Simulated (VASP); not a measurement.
# Re (P6_3/mmc) in VASP: further runs

The runs below take Re through single point, elastic constants, with PBEsol.

All numbers are computed with VASP 6.6.1; they aren't measurements. Logs are shortened: lines on timing, memory, paths and dates and some standing lists are left out, and cuts for length are marked.

**1. The cell of the first run**

The structure is hexagonal, space group P6_3/mmc (No. 194). Conventional cell: a = 2.761 Å, b = 2.761 Å, c = 4.458 Å, α = 90.00°, β = 90.00°, γ = 120.00°. Re (site symmetry -6m2) has 12 Re at 2.74 to 2.76 Å within 3.6 Å.

**2. Single point, PBEsol**

Input file POSCAR:

```
Re
1.0
    2.7608000000      0.0000000000      0.0000000000
   -1.3804000000      2.3909229348      0.0000000000
    0.0000000000      0.0000000000      4.4582000000
Re
2
Direct
    0.6666666667      0.3333333333      0.7500000000
    0.3333333333      0.6666666667      0.2500000000
```

Input file INCAR.step1:

```
SYSTEM = Re
GGA = PS
ISMEAR = 1
SIGMA = 0.1
LWAVE = .FALSE.
LCHARG = .TRUE.
NBANDS = 23
PREC = Accurate
LASPH = .TRUE.
LREAL = .FALSE.
ALGO = Normal
EDIFF = 1E-6
NELM = 120
GGA_COMPAT = .FALSE.
ENCUT = 260
LMAXMIX = 4
```

Input file KPOINTS.step1:

```
k-points
0
Gamma
  12 12 7
```

Input file INCAR.step2:

```
SYSTEM = Re
GGA = PS
ISMEAR = -5
LWAVE = .FALSE.
LCHARG = .FALSE.
NBANDS = 23
PREC = Accurate
LASPH = .TRUE.
LREAL = .FALSE.
ALGO = Normal
EDIFF = 1E-6
NELM = 120
GGA_COMPAT = .FALSE.
ENCUT = 260
LMAXMIX = 4
NEDOS = 2001
LORBIT = 11
EMIN = -9.2847
EMAX = 15.7153
ICHARG = 11
```

Input file KPOINTS.step2:

```
Automatic mesh
0
Gamma
  15 15 8
  0 0 0
```

Potentials or basis: VASP PAW PBE potentials, release 64 (Re).

Command:

```bash
$ cat potpaw_PBE.64/Re/POTCAR > POTCAR
$ cp INCAR.step1 INCAR
$ cp KPOINTS.step1 KPOINTS
$ mpirun -np 1 vasp_std > vasp.out
$ cp INCAR.step2 INCAR
$ cp KPOINTS.step2 KPOINTS
$ mpirun -np 1 vasp_std > vasp.out
```

OUTCAR:

```text
SYSTEM = Re
   GGA = PS
   ISMEAR = -5
   PREC = Accurate
   LASPH = .TRUE.
   LREAL = .FALSE.
   EDIFF = 1E-6
   NELM = 120
   ENCUT = 260
   LORBIT = 11
   EMIN = -9.2847
   ICHARG = 11

 Found    135 irreducible k-points:

 Following reciprocal coordinates:
            Coordinates               Weight
  0.000000  0.000000  0.000000      1.000000
  0.066667 -0.000000  0.000000      6.000000
  0.133333 -0.000000  0.000000      6.000000
  0.200000 -0.000000  0.000000      6.000000
  0.266667 -0.000000  0.000000      6.000000
  0.333333 -0.000000  0.000000      6.000000
   k-points           NKPTS =    135   k-points in BZ     NKDIM =    135   number of bands    NBANDS=     23
   number of dos      NEDOS =   2001   number of ions     NIONS =      2
   total plane-waves  NPLWV =   6144
   dimension x,y,z NGX =    16 NGY =   16 NGZ =   24
   dimension x,y,z NGXF=    32 NGYF=   32 NGZF=   48
   ions per type =               2
   NGX,Y,Z   is equivalent  to a cutoff of   9.63,  9.63,  8.95 a.u.
   NGXF,Y,Z  is equivalent  to a cutoff of  19.27, 19.27, 17.90 a.u.
 SYSTEM =  Re
   PREC   = accura    normal or accurate (medium, high low for compatibility)
   ISTART =      0    job   : 0-new  1-cont  2-samecut
   ICHARG =     11    charge: 1-file 2-atom 10-const
   ISPIN  =      1    spin polarized calculation?
   LNONCOLLINEAR =      F non collinear calculations
   LSORBIT =      F    spin-orbit coupling
   LASPH  =      T    aspherical Exc in radial PAW
   ENCUT  =  260.0 eV  19.11 Ry    4.37 a.u.   3.63  3.63  5.86*2*pi/ulx,y,z
   NELM   =    120;   NELMIN=  2; NELMDL=  0     # of ELM steps
   EDIFF  = 0.1E-05   stopping-criterion for ELM
   LREAL  =      F    real-space projection
   EDIFFG = 0.1E-04   stopping-criterion for IOM
   NSW    =      0    number of steps for IOM
   IBRION =     -1    ionic relax: 0-MD 1-quasi-New 2-CG
   NFREE  =      0    steps in history (QN), initial steepest desc. (CG)
   ISIF   =      2    stress and relaxation
   ISYM   =      2    0-nonsym 1-usesym 2-fastsym
   POTIM  = 0.5000    time-step for ionic-motion
   TEBEG  =    0.0;   TEEND  =   0.0 temperature during run

   SCALEE = 1.0000    scale energy and forces
   PSTRESS=    0.0 pullay stress
   NELECT =      14.0000    total number of electrons
   NUPDOWN=      -1.0000    fix difference up-down
   EMIN   =  -9.28;   EMAX   = 15.72  energy-range for DOS
   EFERMI =   0.00;   METHOD = LEGACY
   ISMEAR =    -5;   SIGMA  =   0.20  broadening in eV -4-tet -1-fermi 0-gaus
   EFERMI_NEDOS =   21; number of points for ismear=-14 and -15
   IALGO  =     38    algorithm
   IMIX   =      4    mixing-type and parameters
     AMIX     =   0.40;   BMIX     =  1.00
     AMIX_MAG =   1.60;   BMIX_MAG =  1.00
  volume/ion in A,a.u.               =      14.71        99.29
  Fermi-wavevector in a.u.,A,eV,Ry     =   1.278000  2.415070 22.222174  1.633284
  Thomas-Fermi vector in A             =   2.410568
   LORBIT       =     11    0 simple, 1 ext, 2 COOP (PROOUT), +10 PAW based schemes
   GGA     = PS    functional components
   LHFCALC =     F    Hartree Fock is set to
   AEXX    =    0.0000 exact exchange contribution
   IVDW    =     0    specifies the selected vdW correction
   LEPSILON=     F    determine dielectric tensor
   LRPA    =     F    only Hartree local field effects (RPA)

   CSHIFT  =0.1000    complex shift for real part using Kramers Kronig

   OMEGAMAX=  -1.0    maximum frequency
 non-spin polarized calculation
 Fermi weights with tetrahedron method with Bloechl corrections
  energy-cutoff  :      260.00
  volume of cell :       29.43
 maximum number of plane-waves:       300
 NGX is ok and might be reduce to    16

 number of electron      13.9999996 magnetization

 Free energy of the ion-electron system (eV)
  ---------------------------------------------------
  ext. energy  EPLUGINS =         0.00000000
  ---------------------------------------------------
  free energy    TOTEN  =       -26.67755619 eV

  energy without entropy =      -26.67755619  energy(sigma->0) =      -26.67755619

 E-fermi :   7.6828     XC(G=0): -13.8231

 val. band max:        7.8463202610   @ k =   0.4000   0.0000   0.5000
 cond. band min:       7.5252856359   @ k =   0.2667   0.2000   0.5000
 fundamental gap:     -0.3210346252
 Fermi energy:         7.6827733693

 k-point     1 :       0.0000    0.0000    0.0000
  band No.  band energies     occupation
      1      -2.1814      2.00000
      2       1.0822      2.00000
      3       6.1201      2.00000
      4       6.1201      2.00000
      5       6.1250      2.00000
      6       6.9562      2.00000
[... 11 lines left out ...]
     18      30.5829      0.00000
     19      30.8122      0.00000

 k-point     2 :       0.0667   -0.0000    0.0000
  band No.  band energies     occupation
      1      -1.9991      2.00000
      2       1.2535      2.00000
      3       5.6744      2.00000
      4       6.2871      2.00000
      5       6.5095      2.00000
      6       6.8286      2.00000
[... 11 lines left out ...]
     18      29.6664      0.00000
     19      29.8345      0.00000

 k-point     3 :       0.1333   -0.0000    0.0000
  band No.  band energies     occupation
      1      -1.4746      2.00000
      2       1.7171      2.00000
      3       5.1536      2.00000
      4       6.3115      2.00000
      5       6.4450      2.00000
      6       6.7796      2.00000
[... 11 lines left out ...]
     18      27.8862      0.00000
     19      28.2996      0.00000

 k-point     4 :       0.2000   -0.0000    0.0000
  band No.  band energies     occupation
      1      -0.6811      2.00000
      2       2.2736      2.00000
      3       4.7377      2.00000
      4       5.1359      2.00000
      5       6.0671      2.00000
      6       6.9573      2.00000
[... 11 lines left out ...]
     18      26.9372      0.00000
     19      28.4620      0.00000

 k-point     5 :       0.2667   -0.0000    0.0000
  band No.  band energies     occupation
      1       0.2402      2.00000
      2       2.4890      2.00000
      3       4.1208      2.00000
      4       4.7399      2.00000
      5       5.9257      2.00000
      6       6.5292      2.00000
[... 11 lines left out ...]
     18      28.0264      0.00000
     19      29.2283      0.00000

 k-point     6 :       0.3333   -0.0000    0.0000
  band No.  band energies     occupation
      1       1.0635      2.00000
      2       2.2798      2.00000
      3       3.3238      2.00000
      4       5.0288      2.00000
      5       6.1695      2.00000
      6       6.2967      2.00000
[... 11 lines left out ...]
     18      28.2743      0.00000
     19      30.1908      0.00000

 [... further k-points ...]

 [bands above 19 left out]

------------------------ aborting loop because EDIFF is reached ----------------------------------------

  FORCE on cell =-STRESS in cart. coord.  units (eV):
  Direction    XX          YY          ZZ          XY          YZ          ZX
  --------------------------------------------------------------------------------------
  -------------------------------------------------------------------------------------
  Total       -1.1863473     -1.1863473     -1.1858976      0.0000000      0.0000000      0.0000000
  in kB      -64.5895652    -64.5895652    -64.5650797      0.0000000      0.0000000      0.0000000
  external PRESSURE =     -64.5814034 kB  Pullay stress =       0.0000000 kB

 VOLUME and BASIS-vectors are now :
 -----------------------------------------------------------------------------
  energy-cutoff  :      260.00
  volume of cell :       29.43
      direct lattice vectors                 reciprocal lattice vectors
     2.760800000  0.000000000  0.000000000     0.362213851  0.209124264  0.000000000
    -1.380400000  2.390922935  0.000000000     0.000000000  0.418248529  0.000000000
     0.000000000  0.000000000  4.458200000     0.000000000  0.000000000  0.224305774

 POSITION                                       TOTAL-FORCE (eV/Angst)
 -----------------------------------------------------------------------------------
      1.38040      0.79697      3.34365        -0.000000     -0.000000      0.000000
     -0.00000      1.59395      1.11455         0.000000      0.000000      0.000000
 -----------------------------------------------------------------------------------
    total drift:                               -0.000000      0.000000     -0.000000

  FREE ENERGIE OF THE ION-ELECTRON SYSTEM (eV)
  ---------------------------------------------------
  free  energy   TOTEN  =       -26.6775561855 eV

  energy  without entropy=      -26.6775561855  energy(sigma->0) =      -26.67755619

 total charge

# of ion       s       p       d       tot
------------------------------------------
    1        0.626   0.680   4.879   6.185
    2        0.626   0.680   4.879   6.185
--------------------------------------------------
tot          1.251   1.361   9.759  12.371
```

OSZICAR.step1:

```text
N       E                     dE             d eps       ncg     rms          rms(c)
DAV:   1     0.339149842673E+01    0.33915E+01   -0.41991E+03  6976   0.531E+02
DAV:   2    -0.277702151817E+02   -0.31162E+02   -0.27907E+02  5864   0.154E+02
DAV:   3    -0.282456260789E+02   -0.47541E+00   -0.47409E+00  4931   0.132E+01
DAV:   4    -0.282492099655E+02   -0.35839E-02   -0.35830E-02  5704   0.931E-01
DAV:   5    -0.282492974557E+02   -0.87490E-04   -0.87485E-04  5051   0.228E-01    0.471E+01
DAV:   6    -0.270781590538E+02    0.11711E+01   -0.42879E-01  6504   0.121E+01    0.197E+01
DAV:   7    -0.266921750628E+02    0.38598E+00   -0.30399E-01  6666   0.981E+00    0.523E-01
DAV:   8    -0.266801140463E+02    0.12061E-01   -0.58040E-03  5062   0.412E-01    0.164E-01
DAV:   9    -0.266791090819E+02    0.10050E-02   -0.31916E-04  6070   0.104E-01    0.405E-02
DAV:  10    -0.266791041114E+02    0.49705E-05   -0.40097E-05  5372   0.464E-02    0.246E-02
DAV:  11    -0.266791027611E+02    0.13503E-05   -0.27795E-07  3339   0.111E-02    0.185E-03
DAV:  12    -0.266791021638E+02    0.59729E-06   -0.26171E-07  2858   0.471E-03
   1 F= -.26679102E+02 E0= -.26679243E+02  d E =0.422909E-03
```

Run time: 16 s. Hardware: 1 thread of Intel Xeon 6975P-C (Granite Rapids), shared host; peak memory 0.13 GiB.

What came out:

```yaml
Valence_electrons_inside_the_program's_atomic_spheres: Re 6.18
Density_of_states_at_the_Fermi_level: 0.73 states/eV/atom
```

Caveat: the cutoff is under 1.25 times the usual one of these potentials, so pressure, stress and relaxed cells hold a basis-set (Pulay) error; the PAW data sets were made with another functional, which shifts forces and pressure a little; spin-orbit coupling is left out, which moves the levels of the heavy elements; tetrahedron occupations give inexact forces and stress in metals.

**3. Single point, PBEsol**

POSCAR is that of step 2.

INCAR.step1, as its differences from that of step 2:

```diff
@@ -14,3 +14,3 @@
 GGA_COMPAT = .FALSE.
-ENCUT = 260
+ENCUT = 450
 LMAXMIX = 4
```

KPOINTS.step1 is that of step 2.

INCAR.step2, as its differences from that of step 2:

```diff
@@ -13,8 +13,8 @@
 GGA_COMPAT = .FALSE.
-ENCUT = 260
+ENCUT = 450
 LMAXMIX = 4
-NEDOS = 2001
+NEDOS = 4001
 LORBIT = 11
-EMIN = -9.2847
-EMAX = 15.7153
+EMIN = -9.274
+EMAX = 15.726
 ICHARG = 11
```

Input file KPOINTS.step2:

```
Automatic mesh
0
Gamma
  33 33 18
  0 0 0
```

Potentials or basis: VASP PAW PBE potentials, release 64 (Re).

Command:

```bash
$ cat potpaw_PBE.64/Re/POTCAR > POTCAR
$ cp INCAR.step1 INCAR
$ cp KPOINTS.step1 KPOINTS
$ mpirun -np 1 vasp_std > vasp.out
$ cp INCAR.step2 INCAR
$ cp KPOINTS.step2 KPOINTS
$ mpirun -np 1 vasp_std > vasp.out
```

It took 2.7 min on 1 thread of Intel Xeon 6975P-C (Granite Rapids), shared host; peak memory 0.57 GiB.

It converged, with:

- Valence electrons inside the program's atomic spheres: Re 6.16
- Density of states at the Fermi level: 0.74 states/eV/atom

Levels at points of the mesh, in eV from the Fermi level:
| k point | band 3 | band 4 | band 5 | band 6 | band 7 | band 8 | band 9 | band 10 | band 11 | band 12 |
| --- | --- | --- | --- | --- | --- | --- | --- | --- | --- | --- |
| (0.00, 0.00, 0.00) | -1.57 | -1.57 | -1.57 | -0.74 | -0.74 | 0.20 | 0.20 | 0.63 | 3.38 | 3.38 |

Caveat: the PAW data sets were made with another functional, which shifts forces and pressure a little; spin-orbit coupling is left out, which moves the levels of the heavy elements; tetrahedron occupations give inexact forces and stress in metals.

**4. Elastic constants, PBEsol**

Input file INCAR:

```
SYSTEM = Re
ALGO = Normal
EDIFF = 1E-8
ENCUT = 600
GGA = PS
IBRION = 6
ISIF = 3
ISMEAR = -1
LASPH = .TRUE.
LCHARG = .FALSE.
LREAL = .FALSE.
LWAVE = .FALSE.
NBANDS = 14
NELM = 100
NFREE = 2
NSW = 1
POTIM = 0.015
PREC = Accurate
SIGMA = 0.05
```

Input file KPOINTS:

```
k-points
0
G
  8 8 5
  0 0 0
```

POSCAR is that of step 3.

Potentials or basis: VASP PAW PBE potentials, release 64 (Re).

Command:

```bash
$ cat potpaw_PBE.64/Re/POTCAR > POTCAR
$ mpirun -np 1 vasp_std > vasp.out
```

OUTCAR:

```text
SYSTEM = Re
   EDIFF = 1E-8
   ENCUT = 600
   GGA = PS
   IBRION = 6
   ISIF = 3
   ISMEAR = -1
   LASPH = .TRUE.
   LREAL = .FALSE.
   NELM = 100
   NFREE = 2
   NSW = 1
   POTIM = 0.015
   PREC = Accurate

[... 882 lines left out ...]
   5 f  =    0.000000 THz     0.000000 2PiTHz    0.000001 cm-1     0.000000 meV
             X         Y         Z           dx          dy          dz
      1.380400  0.796974  3.343650     0.696240    0.119155   -0.032441
     -0.000000  1.593949  1.114550     0.696240    0.119155   -0.032441

   6 f/i=    0.000000 THz     0.000000 2PiTHz    0.000000 cm-1     0.000000 meV
             X         Y         Z           dx          dy          dz
      1.380400  0.796974  3.343650    -0.122229    0.691414   -0.083704
     -0.000000  1.593949  1.114550    -0.122229    0.691414   -0.083704

--------------------------------------------------------------------------------------------------------

 ELASTIC MODULI CONTR FROM IONIC RELAXATION (kBar)
 Direction    XX          YY          ZZ          XY          YZ          ZX
 --------------------------------------------------------------------------------
 XX         -48.4270     48.4270     -0.0000      0.0000      0.0000      0.0000
 YY          48.4270    -48.4270      0.0000     -0.0000      0.0000      0.0000
 ZZ          -0.0000      0.0000     -0.0000     -0.0000      0.0000      0.0000
 XY           0.0000     -0.0000     -0.0000    -48.4270      0.0000      0.0000
 YZ           0.0000      0.0000      0.0000      0.0000      0.0000      0.0000
 ZX           0.0000      0.0000      0.0000      0.0000      0.0000      0.0000
 --------------------------------------------------------------------------------

 TOTAL ELASTIC MODULI (kBar)
 Direction    XX          YY          ZZ          XY          YZ          ZX
 --------------------------------------------------------------------------------
 XX        6888.1415   2618.4695   1998.8465      0.0000      0.0000      0.0000
 YY        2618.4695   6888.1415   1998.8465     -0.0000      0.0000      0.0000
 ZZ        1998.8465   1998.8465   7800.9354     -0.0000      0.0000      0.0000
 XY           0.0000     -0.0000     -0.0000   2134.8360      0.0000     -0.0000
 YZ           0.0000      0.0000      0.0000      0.0000   1801.7135      0.0000
 ZX           0.0000      0.0000      0.0000      0.0000      0.0000   1801.7133
 --------------------------------------------------------------------------------
```

Run time: 2.5 min. Hardware: 1 thread of Intel Xeon 6975P-C (Granite Rapids), shared host; peak memory 0.23 GiB.

What came out:

| Property | Result |
| --- | --- |
| Voigt bulk modulus | 383 GPa |
| Highest phonon frequency at Γ | 130 cm⁻¹ |

Phonon frequencies in cm⁻¹ (negative: imaginary):
```
              q point        frequencies
(0.000, 0.000, 0.000)  0 0 0 116 116 130
```

Elastic tensor in Voigt notation (GPa, in the Cartesian axes of the cell as first typed):
```
685 258 196   0   0   0
258 685 196   0   0   0
196 196 776   0   0   0
  0   0   0 180   0   0
  0   0   0   0 180   0
  0   0   0   0   0 213
```

Clamped-ion elastic tensor (GPa):
```
689 253 196   0   0   0
253 689 196   0   0   0
196 196 776   0   0   0
  0   0   0 180   0   0
  0   0   0   0 180   0
  0   0   0   0   0 218
```

Note on the elastic constants: the cell is under a tension of 4.2 GPa (a pressure of −4.2 GPa), the mean of the first three numbers on OUTCAR's first "in kB" line. That line isn't among those quoted here. By convention, VASP's IBRION = 6 tables give the curvature of the energy in logarithmic strain, while the moduli and stability follow from the slopes of stress against strain. In a stressed cell the two differ by the pressure in the nine constants of the upper-left block (C11, C12, …, C33). So 4.2 GPa was taken from those nine, and the others, such as C44, are unchanged. That makes C11 685 GPa in place of 689, and the Voigt bulk modulus 383 GPa in place of 387. The table in the OUTCAR excerpt is as VASP printed it.

Caveat: the cell is under stress, which shifts elastic constants; the PAW data sets were made with another functional, which shifts forces and pressure a little; spin-orbit coupling is left out, which moves the levels of the heavy elements.

**5. Overview**

| task | k mesh | cutoff (eV) | smearing | tolerance level | purpose | K density | dipole correction | ions in elastic constants | gap on the mesh (eV) |
| --- | --- | --- | --- | --- | --- | --- | --- | --- | --- |
| single point | 15 × 15 × 8 | 260 | tetrahedron 0.1 eV | standard | density of states | 12 × 12 × 7 | - | - | none |
| single point | 33 × 33 × 18 | 450 | tetrahedron 0.1 eV | standard | density of states | 12 × 12 × 7 | - | - | none |
| elastic constants | 8 × 8 × 5 | 600 | fermi-dirac 0.05 eV | - | - | - | no | relaxed | - |

Alike in all rows: level PBEsol; potentials or basis VASP PAW PBE potentials, release 64 (Re); no spin polarisation; cell as given.

Caveats: the PAW data sets were made with another functional, which shifts forces and pressure a little; spin-orbit coupling is left out, which moves the levels of the heavy elements; tetrahedron occupations give inexact forces and stress in metals (at least some runs); the cutoff is under 1.25 times the usual one of these potentials, so pressure, stress and relaxed cells hold a basis-set (Pulay) error (at least some runs); the cell is under stress, which shifts elastic constants (at least some runs).

Absolute energies hang on the potentials; compare differences alone.
